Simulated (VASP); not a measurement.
# Al6N6O (a cell with a defect) in VASP: single point with PBE

Aim: the single point of Al6N6O (a cell with a defect) with PBE.

Program: VASP 6.6.1. These are calculated values, not measurements. Logs are shortened: lines on timing, memory, paths and dates and some standing lists are left out, and cuts for length are marked.

## (1) The cell of the first run

The cell holds a defect, 13 atoms: a = 5.421 Å, b = 5.421 Å, c = 5.913 Å, α = 62.72°, β = 62.72°, γ = 60.00°.

## (2) Single point, PBE

The input, INCAR:

```
SYSTEM = Al6N6O
PREC = Accurate
ENCUT = 520
EDIFF = 1E-6
ISMEAR = 0
SIGMA = 0.05
LREAL = .False.
LASPH = .True.
NELM = 120
ALGO = Normal
ISIF = 2
LWAVE = .False.
LCHARG = .False.
GGA = PE
NELECT = 56.0
NBANDS = 39
GGA_COMPAT = .False.
```

The input, KPOINTS:

```
regular mesh
0
Gamma
  6 6 4
  0 0 0
```

The input, POSCAR:

```
Al6N6O
1.0
    0.0000000000      5.4209177894      0.0000000000
    4.6946525174      2.7104588947      0.0000000000
    1.5648841725      2.7104588947     -5.0173032437
Al N O
6 6 1
Direct
    0.3339095018      0.0005761684      0.9982714947
    0.6672428351      0.3339095018      0.9982714947
    0.0005761684      0.6672428351      0.9982714947
    0.1672428351      0.5005761684      0.4982714947
    0.5005761684      0.8339095018      0.4982714947
    0.8339095018      0.1672428351      0.4982714947
    0.4610904982      0.1277571649      0.6167285053
    0.7944238316      0.4610904982      0.6167285053
    0.1277571649      0.7944238316      0.6167285053
    0.2944238316      0.6277571649      0.1167285053
    0.6277571649      0.9610904982      0.1167285053
    0.9610904982      0.2944238316      0.1167285053
   -0.3883127205      0.7783065648      0.8316048280
```

Potentials or basis: VASP PAW PBE potentials, release 64 (Al, N, O).

Command:

```sh
$ cat potpaw_PBE.64/Al/POTCAR potpaw_PBE.64/N/POTCAR potpaw_PBE.64/O/POTCAR > POTCAR
$ mpirun -np 1 vasp_std > vasp.out
```

OUTCAR:

```text
SYSTEM = Al6N6O
   PREC = Accurate
   ENCUT = 520
   EDIFF = 1E-6
   ISMEAR = 0
   LREAL = .False.
   LASPH = .True.
   NELM = 120
   ISIF = 2
   GGA = PE
   NELECT = 56.0

 ion  position               nearest neighbor table
   1  0.334  0.001  0.998-  13 1.61  10 1.90  11 1.90  12 1.90   7 1.91   5 3.09   5 3.09   4 3.09
                             4 3.09   6 3.09   6 3.09   2 3.13   3 3.13   3 3.13   2 3.13   3 3.13
   2  0.667  0.334  0.998-  10 1.90  12 1.90  11 1.90   8 1.91  13 2.06   4 3.09   4 3.09   5 3.09
                             5 3.09   6 3.09   6 3.09   1 3.13   3 3.13   3 3.13   3 3.13   1 3.13
   3  0.001  0.667  0.998-  12 1.90  11 1.90  10 1.90   9 1.91  13 2.42   6 3.09   6 3.09   4 3.09
                             5 3.09   4 3.09   5 3.09   2 3.13   1 3.13   1 3.13   2 3.13   2 3.13
   4  0.167  0.501  0.498-   7 1.90   8 1.90   9 1.90  10 1.91   2 3.09   2 3.09   1 3.09   1 3.09
                             3 3.09   3 3.09   5 3.13   6 3.13   6 3.13   5 3.13   5 3.13   6 3.13
   5  0.501  0.834  0.498-   7 1.90   9 1.90   8 1.90  11 1.91  13 2.17   1 3.09   1 3.09   2 3.09
                             2 3.09   3 3.09   3 3.09   4 3.13   6 3.13   6 3.13   4 3.13   6 3.13
   6  0.834  0.167  0.498-   9 1.90   8 1.90   7 1.90  12 1.91  13 2.52   3 3.09   3 3.09   1 3.09
                             2 3.09   1 3.09   2 3.09   5 3.13   4 3.13   4 3.13   5 3.13   5 3.13
   7  0.461  0.128  0.617-  13 1.75   4 1.90   5 1.90   6 1.90   1 1.91
   8  0.794  0.461  0.617-   6 1.90   4 1.90   5 1.90   2 1.91
   9  0.128  0.794  0.617-   6 1.90   5 1.90   4 1.90   3 1.91
  10  0.294  0.628  0.117-   1 1.90   2 1.90   3 1.90   4 1.91
  11  0.628  0.961  0.117-   3 1.90   1 1.90   2 1.90   5 1.91
  12  0.961  0.294  0.117-   3 1.90   2 1.90   1 1.90   6 1.91
  13  0.612  0.778  0.832-   1 1.61   7 1.75   2 2.06   5 2.17   3 2.42   6 2.52

  LATTYP: Found a trigonal (rhomboedric) cell.
 ALAT       =     5.9134407693
 COS(alpha) =     0.5798202250

  Lattice vectors:

 A1 = (   1.5648841725,  -2.7104588947,  -5.0173032437)
 A2 = (  -3.1297683449,  -0.0000000000,  -5.0173032437)
 A3 = (   1.5648841725,   2.7104588947,  -5.0173032437)

Analysis of symmetry for initial positions (statically):
=====================================================================
 Subroutine PRICEL returns:
 Original cell was already a primitive cell.

 Routine SETGRP: Setting up the symmetry group for a
 trigonal (rhombohedral) supercell.

 Subroutine GETGRP returns: Found  1 space group operations
 (whereof  1 operations were pure point group operations)
 out of a pool of 12 trial point group operations.

The static configuration has the point symmetry C_1 .

Analysis of symmetry for dynamics (positions and initial velocities):
[... 172 lines left out ...]
   IALGO  =     38    algorithm
   IMIX   =      4    mixing-type and parameters
     AMIX     =   0.40;   BMIX     =  1.00
     AMIX_MAG =   1.60;   BMIX_MAG =  1.00
  volume/ion in A,a.u.               =       9.82        66.28
  Fermi-wavevector in a.u.,A,eV,Ry     =   1.243814  2.350467 21.049196  1.547072
  Thomas-Fermi vector in A             =   2.378108
   LORBIT       =      0    0 simple, 1 ext, 2 COOP (PROOUT), +10 PAW based schemes
   GGA     = PE    functional components
   LHFCALC =     F    Hartree Fock is set to
   AEXX    =    0.0000 exact exchange contribution
   IVDW    =     0    specifies the selected vdW correction
   LEPSILON=     F    determine dielectric tensor
   LRPA    =     F    only Hartree local field effects (RPA)
 non-spin polarized calculation
 Gauss-broadening in eV      SIGMA  =   0.05
  energy-cutoff  :      520.00
  volume of cell :      127.69
 maximum number of plane-waves:      3468
   NGX = 21   NGY = 21   NGZ = 21

 number of electron      55.9999997 magnetization

 Free energy of the ion-electron system (eV)
  ---------------------------------------------------
  ext. energy  EPLUGINS =         0.00000000
  ---------------------------------------------------
  free energy    TOTEN  =       -70.48764463 eV

  energy without entropy =      -70.48764263  energy(sigma->0) =      -70.48764363

 E-fermi :  10.3031     XC(G=0): -11.3691

 val. band max:       10.1767471201   @ k =   0.5000  -0.0000   0.0000
 cond. band min:      10.4186287493   @ k =   0.0000   0.0000   0.0000
 fundamental gap:      0.2418816292
 Fermi energy:        10.3030586287

 k-point     1 :       0.0000    0.0000    0.0000
  band No.  band energies     occupation
      1     -11.0586      2.00000
      2      -7.8506      2.00000
      3      -6.8508      2.00000
      4      -6.5163      2.00000
      5      -6.3885      2.00000
      6      -6.3513      2.00000
[... 997 lines left out ...]
     38      15.5774      0.00000
     39      16.1229      0.00000

 [... further k-points ...]

------------------------ aborting loop because EDIFF is reached ----------------------------------------

  FORCE on cell =-STRESS in cart. coord.  units (eV):
  Direction    XX          YY          ZZ          XY          YZ          ZX
  --------------------------------------------------------------------------------------
  -------------------------------------------------------------------------------------
  Total       44.5717121     30.9228190     44.4113273     -3.7940197      3.7508517      2.7891365
  in kB      559.2722545    388.0101055    557.2597954    -47.6062022     47.0645438     34.9972339
  external PRESSURE =     501.5140518 kB  Pullay stress =       0.0000000 kB

 VOLUME and BASIS-vectors are now :
 -----------------------------------------------------------------------------
  energy-cutoff  :      520.00
  volume of cell :      127.69
      direct lattice vectors                 reciprocal lattice vectors
     0.000000000  5.420917789  0.000000000    -0.106504155  0.184470608  0.066436752
     4.694652517  2.710458895  0.000000000     0.213008310  0.000000000  0.066436752
     1.564884173  2.710458895 -5.017303244     0.000000000  0.000000000 -0.199310257

 POSITION                                       TOTAL-FORCE (eV/Angst)
 -----------------------------------------------------------------------------------
      1.56488      4.51743     -5.00863         1.577997     -0.572755     -1.420638
      3.12977      7.22789     -5.00863         2.469579      0.681081      0.739748
      4.69465      4.51743     -5.00863         0.192883     -1.200575      0.143397
      3.12977      3.61395     -2.49998         0.005775     -0.473628      0.635242
      4.69465      6.32440     -2.49998         0.201358      1.269301     -1.163020
      1.56488      6.32440     -2.49998        -0.001360     -0.623693     -0.350110
      1.56488      4.51743     -3.09431         8.267425     -2.358817      6.786574
      3.12977      7.22789     -3.09431        -3.701793     -1.344391      1.668237
      4.69465      4.51743     -3.09431         0.117184      1.554344      0.556791
      3.12977      3.61395     -0.58566        -0.140631     -5.560552     -4.399248
      4.69465      6.32440     -0.58566         1.711602      1.461962     -1.647133
      1.56488      6.32440     -0.58566        -1.301042      0.772110     -0.606331
      4.95524      7.67951     -4.17241        -9.398977      6.395612     -0.943511
 -----------------------------------------------------------------------------------
    total drift:                               -0.000364      0.000339      0.002495

  FREE ENERGIE OF THE ION-ELECTRON SYSTEM (eV)
  ---------------------------------------------------
  free  energy   TOTEN  =       -70.4876446338 eV

  energy  without entropy=      -70.4876426297  energy(sigma->0) =      -70.48764363
```

OSZICAR:

```text
N       E                     dE             d eps       ncg     rms          rms(c)
DAV:   1     0.267505159250E+03    0.26751E+03   -0.27559E+04  5928   0.132E+03
DAV:   2    -0.694637886422E+02   -0.33697E+03   -0.32528E+03  7614   0.272E+02
DAV:   3    -0.902462888555E+02   -0.20783E+02   -0.20664E+02  7304   0.724E+01
DAV:   4    -0.904737595456E+02   -0.22747E+00   -0.22710E+00  7336   0.822E+00
DAV:   5    -0.904771450796E+02   -0.33855E-02   -0.33851E-02  7145   0.971E-01    0.247E+01
DAV:   6    -0.704564487899E+02    0.20021E+02   -0.83527E+01  6845   0.412E+01    0.892E+00
DAV:   7    -0.705875703825E+02   -0.13112E+00   -0.40811E+00  7265   0.104E+01    0.526E+00
DAV:   8    -0.704989301466E+02    0.88640E-01   -0.36543E-01  6930   0.329E+00    0.170E+00
DAV:   9    -0.704883624057E+02    0.10568E-01   -0.13132E-01  7928   0.207E+00    0.503E-01
DAV:  10    -0.704869509381E+02    0.14115E-02   -0.26260E-02  6901   0.927E-01    0.331E-01
DAV:  11    -0.704875694825E+02   -0.61854E-03   -0.58257E-03  7584   0.404E-01    0.202E-01
DAV:  12    -0.704876442137E+02   -0.74731E-04   -0.89973E-04  6999   0.185E-01    0.394E-02
DAV:  13    -0.704876450213E+02   -0.80760E-06   -0.17542E-04  6985   0.733E-02    0.144E-02
DAV:  14    -0.704876448028E+02    0.21851E-06   -0.10062E-05  7216   0.192E-02    0.574E-03
DAV:  15    -0.704876446338E+02    0.16895E-06   -0.26710E-06  5458   0.893E-03
   1 F= -.70487645E+02 E0= -.70487644E+02  d E =-.200406E-05
```

It took 8.9 min on 1 thread of Oxide Virtual Turin-like, shared host; peak memory 0.42 GiB.

Results:

```yaml
Free_energy: -70.4876 eV
Largest_force: 11.408 eV/Å
```

Forces in eV/Å, atoms in the order of the input:
```
Al   1.578 -0.573 -1.421
Al   2.470  0.681  0.740
Al   0.193 -1.201  0.143
Al   0.006 -0.474  0.635
Al   0.201  1.269 -1.163
Al  -0.001 -0.624 -0.350
N    8.267 -2.359  6.787
N   -3.702 -1.344  1.668
N    0.117  1.554  0.557
N   -0.141 -5.561 -4.399
N    1.712  1.462 -1.647
N   -1.301  0.772 -0.606
O   -9.399  6.396 -0.944
```

Caveat: the cell carries a net charge on a neutralising background, which shifts energy and pressure; the cell is charged against a uniform background, so pressure and absolute levels hang on convention.
